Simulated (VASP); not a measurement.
AlHg6: single point with PBE

The system is AlHg6.

```
CELL_PARAMETERS angstrom
7.27989 0.00000 0.00000
0.00000 7.27989 0.00000
0.00000 0.00000 7.27989
ATOMIC_POSITIONS crystal
Al 0.00000 0.00000 0.00000
Hg 0.19532 0.50000 0.50000
Hg 0.50000 0.19532 0.50000
Hg 0.80468 0.50000 0.50000
Hg 0.50000 0.80468 0.50000
Hg 0.50000 0.50000 0.19532
Hg 0.50000 0.50000 0.80468
```

The cell was generated, and may not be a known phase.

```yaml
Program: VASP 6.6.1
Task: single point
Functional: PBE
Potentials_or_basis: VASP PAW PBE potentials, release 64 (Al, Hg)
Cutoff: 500 eV
k_mesh: 4 × 4 × 4
Occupations: gaussian, width 0.1 eV
Spin: no spin polarisation
```

* Pressure: 0.2 GPa
* Largest force: 0.011 eV/Å
* Band gap on the k mesh: zero (an odd number of electrons rules out a gap without spin polarisation)

Forces in eV/Å, atoms in the order of the input:
```
Al   0.000  0.000  0.000
Hg  -0.011  0.000  0.000
Hg   0.000 -0.011  0.000
Hg   0.011  0.000  0.000
Hg   0.000  0.011  0.000
Hg   0.000  0.000 -0.011
Hg   0.000  0.000  0.011
```

Levels at points of the mesh, in eV from the Fermi level:
```
           k point  band 35  band 36  band 37  band 38  band 39  band 40
(0.00, 0.00, 0.00)    -2.71    -2.71    -2.71    -0.47     0.44     0.44
(0.50, 0.00, 0.00)    -2.49    -2.49    -2.02     0.21     0.21     0.40
(0.50, 0.50, 0.00)    -2.77    -2.29     0.28     0.28     0.36     0.45
(0.50, 0.50, 0.50)    -4.34    -0.39    -0.39    -0.39     0.56     0.56
```

Wall time 5.4 min on 1 thread of Intel Xeon 8259CL, on a shared host, peak memory 0.48 GiB.

Caveat: spin-orbit coupling is left out, which moves the levels of the heavy elements.
